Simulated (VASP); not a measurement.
# Be (Fd-3m) in VASP: notebook

The runs below take Be through relaxation of cell and atoms, single point, with PBE.

All numbers are computed with VASP 6.6.1; they aren't measurements. Logs are shortened: lines on timing, memory, paths and dates and some standing lists are left out, and cuts for length are marked.

### 1 The cell of the first run

It takes space group Fd-3m (No. 227, cubic). The conventional cell has a = 4.380 Å, b = 4.380 Å, c = 4.380 Å, α = 90.00°, β = 90.00°, γ = 90.00°. Be (site symmetry -43m) has 4 Be at 1.90 Å within 2.5 Å.

This isn't the form of Be at room conditions, which is hcp.

### 2 Relaxation of cell and atoms, PBE

INCAR

```
  ALGO = Normal
  EDIFF = 1E-7
  EDIFFG = -0.03
  ENCUT = 600
  GGA = PE
  GGA_COMPAT = F
  IBRION = 2
  ISIF = 3
  ISMEAR = -1
  LASPH = T
  LCHARG = F
  LREAL = F
  LWAVE = F
  NELM = 120
  NELMIN = 4
  NSW = 50
  PREC = Accurate
  SIGMA = 0.1
```

KPOINTS

```
k-points
0
Gamma
  17 17 17
```

POSCAR

```
Be
1.0
    0.0000000000      2.1900000000      2.1900000000
    2.1900000000      0.0000000000      2.1900000000
    2.1900000000      2.1900000000      0.0000000000
Be
2
Direct
    0.0000000000      0.0000000000      0.0000000000
    0.2500000000      0.2500000000      0.2500000000
```

Potentials or basis: VASP PAW PBE potentials, release 64 (Be).

Started as:

```console
cat potpaw_PBE.64/Be/POTCAR > POTCAR
mpirun -np 1 vasp_std > vasp.out
```

OUTCAR:

```text
EDIFF = 1E-7
   EDIFFG = -0.03
   ENCUT = 600
   GGA = PE
   IBRION = 2
   ISIF = 3
   ISMEAR = -1
   LASPH = T
   LREAL = F
   NELM = 120
   NELMIN = 4
   NSW = 50
   PREC = Accurate

 ion  position               nearest neighbor table
   1  0.000  0.000  0.000-   2 1.90   2 1.90   2 1.90   2 1.90
   2  0.250  0.250  0.250-   1 1.90   1 1.90   1 1.90   1 1.90

  LATTYP: Found a face centered cubic cell.
 ALAT       =     4.3800000000

  Lattice vectors:

 A1 = (   0.0000000000,   2.1900000000,   2.1900000000)
 A2 = (   2.1900000000,   0.0000000000,   2.1900000000)
 A3 = (   2.1900000000,   2.1900000000,   0.0000000000)

Analysis of symmetry for initial positions (statically):
=====================================================================
 Subroutine PRICEL returns:
 Original cell was already a primitive cell.

 Routine SETGRP: Setting up the symmetry group for a
 face centered cubic supercell.

 Subroutine GETGRP returns: Found 48 space group operations
 (whereof 24 operations were pure point group operations)
 out of a pool of 48 trial point group operations.

The static configuration has the point symmetry T_d .
 The point group associated with its full space group is O_h .

Analysis of symmetry for dynamics (positions and initial velocities):
=====================================================================
 Subroutine PRICEL returns:
 Original cell was already a primitive cell.

 Routine SETGRP: Setting up the symmetry group for a
 face centered cubic supercell.

 Subroutine GETGRP returns: Found 48 space group operations
 (whereof 24 operations were pure point group operations)
 out of a pool of 48 trial point group operations.

The dynamic configuration has the point symmetry T_d .
 The point group associated with its full space group is O_h .

 Subroutine INISYM returns: Found 48 space group operations
 (whereof 24 operations are pure point group operations),
 and found     1 'primitive' translations

----------------------------------------------------------------------------------------

                                     Primitive cell

  volume of cell :      21.0069

  direct lattice vectors                    reciprocal lattice vectors
     0.000000000  2.190000000  2.190000000    -0.228310502  0.228310502  0.228310502
     2.190000000  0.000000000  2.190000000     0.228310502 -0.228310502  0.228310502
     2.190000000  2.190000000  0.000000000     0.228310502  0.228310502 -0.228310502

  length of vectors
     3.097127702  3.097127702  3.097127702     0.395445390  0.395445390  0.395445390

  position of ions in fractional coordinates (direct lattice)
     0.000000000  0.000000000  0.000000000
     0.250000000  0.250000000  0.250000000
[... 63 lines left out ...]
   dimension x,y,z NGXF=    56 NGYF=   56 NGZF=   56
   ions per type =               2
   NGX,Y,Z   is equivalent  to a cutoff of  15.03, 15.03, 15.03 a.u.
   NGXF,Y,Z  is equivalent  to a cutoff of  30.06, 30.06, 30.06 a.u.
 SYSTEM =  unknown system
   PREC   = accura    normal or accurate (medium, high low for compatibility)
   ISTART =      0    job   : 0-new  1-cont  2-samecut
   ICHARG =      2    charge: 1-file 2-atom 10-const
   ISPIN  =      1    spin polarized calculation?
   LNONCOLLINEAR =      F non collinear calculations
   LSORBIT =      F    spin-orbit coupling
   LASPH  =      T    aspherical Exc in radial PAW
   ENCUT  =  600.0 eV  44.10 Ry    6.64 a.u.   6.19  6.19  6.19*2*pi/ulx,y,z
   NELM   =    120;   NELMIN=  4; NELMDL= -5     # of ELM steps
   EDIFF  = 0.1E-06   stopping-criterion for ELM
   LREAL  =      F    real-space projection
   EDIFFG = -.3E-01   stopping-criterion for IOM
   NSW    =     50    number of steps for IOM
   IBRION =      2    ionic relax: 0-MD 1-quasi-New 2-CG
   NFREE  =      1    steps in history (QN), initial steepest desc. (CG)
   ISIF   =      3    stress and relaxation
   ISYM   =      2    0-nonsym 1-usesym 2-fastsym
   POTIM  = 0.5000    time-step for ionic-motion
   TEBEG  =    0.0;   TEEND  =   0.0 temperature during run
   PSTRESS=    0.0 pullay stress
   NELECT =       4.0000    total number of electrons
   NUPDOWN=      -1.0000    fix difference up-down
   EMIN   =  10.00;   EMAX   =-10.00  energy-range for DOS
   EFERMI =   0.00;   METHOD = LEGACY
   ISMEAR =    -1;   SIGMA  =   0.10  broadening in eV -4-tet -1-fermi 0-gaus
   EFERMI_NEDOS =   21; number of points for ismear=-14 and -15
   IALGO  =     38    algorithm
   IMIX   =      4    mixing-type and parameters
     AMIX     =   0.40;   BMIX     =  1.00
     AMIX_MAG =   1.60;   BMIX_MAG =  1.00
  volume/ion in A,a.u.               =      10.50        70.88
  Fermi-wavevector in a.u.,A,eV,Ry     =   0.941833  1.779807 12.069048  0.887050
  Thomas-Fermi vector in A             =   2.069383
   LORBIT       =      0    0 simple, 1 ext, 2 COOP (PROOUT), +10 PAW based schemes
   GGA     = PE    functional components
   LHFCALC =     F    Hartree Fock is set to
   AEXX    =    0.0000 exact exchange contribution
   IVDW    =     0    specifies the selected vdW correction
   LEPSILON=     F    determine dielectric tensor
   LRPA    =     F    only Hartree local field effects (RPA)
 conjugate gradient relaxation of ions
 non-spin polarized calculation
  energy-cutoff  :      600.00
  volume of cell :       21.01
 maximum number of plane-waves:       725
 NGX is ok and might be reduce to    28

--------------------------------------- Ionic step        1  -------------------------------------------

 number of electron       4.0000000 magnetization

 Free energy of the ion-electron system (eV)
  ---------------------------------------------------
  ext. energy  EPLUGINS =         0.00000000
  ---------------------------------------------------
  free energy    TOTEN  =        -3.74587071 eV

  energy without entropy =       -3.71865346  energy(sigma->0) =       -3.73226208

 E-fermi :   3.7991     XC(G=0):  -9.5734

 val. band max:        3.7853322082   @ k =   0.4706   0.3529   0.0000
 cond. band min:       3.8283233382   @ k =  -0.4118   0.4118   0.1765
 fundamental gap:      0.0429911300
 Fermi energy:         3.7990573598

 k-point     1 :       0.0000    0.0000    0.0000
  band No.  band energies     occupation
      1      -4.9777      2.00000
      2       9.8300      0.00000
      3       9.8300      0.00000
      4       9.8300      0.00000
      5      12.6821      0.00000
      6      12.6821      0.00000
[... 314 lines left out ...]
--------------------------------------- Ionic step        4  -------------------------------------------

 number of electron       4.0000000 magnetization

 Free energy of the ion-electron system (eV)
  ---------------------------------------------------
  ext. energy  EPLUGINS =         0.00000000
  ---------------------------------------------------
  free energy    TOTEN  =        -4.27866465 eV

  energy without entropy =       -4.24718773  energy(sigma->0) =       -4.26292619

 E-fermi :   1.7910     XC(G=0):  -8.5468

 val. band max:        1.7760145056   @ k =  -0.4118   0.4706   0.0588
 cond. band min:       1.7945802659   @ k =   0.3529   0.1176   0.0588
 fundamental gap:      0.0185657603
 Fermi energy:         1.7910075321

 k-point     1 :       0.0000    0.0000    0.0000
  band No.  band energies     occupation
      1      -5.5059      2.00000
      2       6.5494      0.00000
      3       6.5494      0.00000
      4       6.5494      0.00000
      5       9.0811      0.00000
      6       9.0811      0.00000
[... 236 lines left out ...]
  FREE ENERGIE OF THE ION-ELECTRON SYSTEM (eV)
  ---------------------------------------------------
  free  energy   TOTEN  =        -4.2786646550 eV

  energy  without entropy=       -4.2471877269  energy(sigma->0) =       -4.26292619

 reached required accuracy - stopping structural energy minimisation
```

OSZICAR:

```text
N       E                     dE             d eps       ncg     rms          rms(c)
DAV:   1     0.165160604761E+01    0.16516E+01   -0.19336E+03  1986   0.600E+02
DAV:   2    -0.377025919278E+01   -0.54219E+01   -0.49826E+01  2940   0.654E+01
[... 26 lines left out ...]
   3 F= -.42763758E+01 E0= -.42607128E+01  d E =-.530505E+00
       N       E                     dE             d eps       ncg     rms          rms(c)
DAV:   1    -0.427890568785E+01   -0.25299E-02   -0.20233E-02  2388   0.122E+00    0.665E-02
DAV:   2    -0.427876494715E+01    0.14074E-03   -0.15750E-04  2358   0.978E-02    0.414E-02
DAV:   3    -0.427866456698E+01    0.10038E-03   -0.95993E-05  2286   0.491E-02    0.178E-03
DAV:   4    -0.427866465497E+01   -0.87996E-07   -0.64248E-07  2790   0.682E-03
   4 F= -.42786647E+01 E0= -.42629262E+01  d E =-.532794E+00
```

CONTCAR:

```text
Be
   1.00000000000000
     0.0000000000000000    2.4487010601124233    2.4487010601124233
     2.4487010601124233   -0.0000000000000000    2.4487010601124233
     2.4487010601124233    2.4487010601124233    0.0000000000000000
  Be
     2
Direct
     0.0000000000000000    0.0000000000000000    1.0000000000000000
     0.2500000000000000    0.2500000000000000    0.2500000000000000

  0.00000000E+00  0.00000000E+00  0.00000000E+00
  0.00000000E+00  0.00000000E+00  0.00000000E+00
```

It took 56 s on 1 thread of Intel Xeon 8481C, shared host; peak memory 0.17 GiB.

Results:

```
Free energy                           : -4.2787 eV
Relaxed volume                        : 14.68 Å³/atom
Relaxed cell                          : a = 3.463 Å, b = 3.463 Å, c = 3.463 Å, α = 60.00°, β = 60.00°, γ = 60.00°
Space group after relaxing (to 0.1 Å) : Fd-3m (No. 227)
Energy gained by relaxing             : 266.4 meV/atom
Ionic steps                           : 4
Pressure after relaxing               : 0.1 GPa
Band gap on the k mesh                : zero (bands 2 and 3 overlap by 6.20 eV)
```

The path:
```
step  energy change (eV)  largest force (eV/Å)  pressure (GPa)  volume (Å³)
   1              0.0000                0.0000           25.99        21.01
   2             -0.4908                0.0000            5.18        26.63
   3             -0.5305                0.0000            1.09        28.73
   4             -0.5328                0.0000            0.08        29.37
```

Final structure:
```cif
data_structure
_symmetry_space_group_name_H-M 'P 1'
_symmetry_Int_Tables_number 1
_cell_length_a 3.4630
_cell_length_b 3.4630
_cell_length_c 3.4630
_cell_angle_alpha 60.000
_cell_angle_beta 60.000
_cell_angle_gamma 60.000
_cell_volume 29.37
loop_
_atom_site_label
_atom_site_type_symbol
_atom_site_fract_x
_atom_site_fract_y
_atom_site_fract_z
_atom_site_occupancy
Be1 Be 0.00000 0.00000 0.00000 1
Be2 Be 0.25000 0.25000 0.25000 1
```

Levels at points of the mesh, in eV from the Fermi level:
| k point | band 1 | band 2 | band 3 | band 4 | band 5 |
| --- | --- | --- | --- | --- | --- |
| (0.00, 0.00, 0.00) | -7.30 | 4.76 | 4.76 | 4.76 | 7.29 |

Caveat: the volume moved by over 15 % at a fixed basis, so the end points are rough.

### 3 Single point, PBE

This run uses another cell than the first one, of 11.66 Å³/atom.

INCAR

```
ALGO     = Normal         # electronic algorithm
EDIFF    = 1E-6           # SCF threshold, eV
ENCUT    = 600            # plane-wave cutoff, eV
GGA      = PE             # functional
GGA_COMPAT= F            
ISIF     = 2              # what is computed and relaxed
ISMEAR   = -1             # smearing method
LASPH    = T              # aspherical terms in the spheres
LCHARG   = F              # write CHGCAR
LREAL    = F              # projectors in reciprocal space
LWAVE    = F              # write WAVECAR
NBANDS   = 9              # bands
NELM     = 120            # most SCF steps
PREC     = Accurate       # precision mode
SIGMA    = 0.1            # smearing width, eV
```

KPOINTS is that of step 2.

POSCAR

```
Be
1.0
    0.0000000000      2.2673797267      2.2673797267
    2.2673797267      0.0000000000      2.2673797267
    2.2673797267      2.2673797267      0.0000000000
Be
2
Direct
    0.0000000000      0.0000000000      0.0000000000
    0.2500000000      0.2500000000      0.2500000000
```

Potentials or basis: VASP PAW PBE potentials, release 64 (Be).

Started as:

```console
cat potpaw_PBE.64/Be/POTCAR > POTCAR
mpirun -np 1 vasp_std > vasp.out
```

It took 40 s on 1 thread of Intel Xeon 8481C, shared host; peak memory 0.17 GiB.

It converged, with:

| Property | Result |
| --- | --- |
| Free energy | -4.0363 eV |
| Pressure | 15.1 GPa |
| Band gap on the k mesh | zero (bands 2 and 3 overlap by 7.45 eV) |

Levels at points of the mesh, in eV from the Fermi level:
```csv
k point,band 1,band 2,band 3,band 4,band 5,band 6
"(0.00, 0.00, 0.00)",-8.29,5.61,5.61,5.61,8.36,8.36
```

Caveat: the cell stands under pressure.
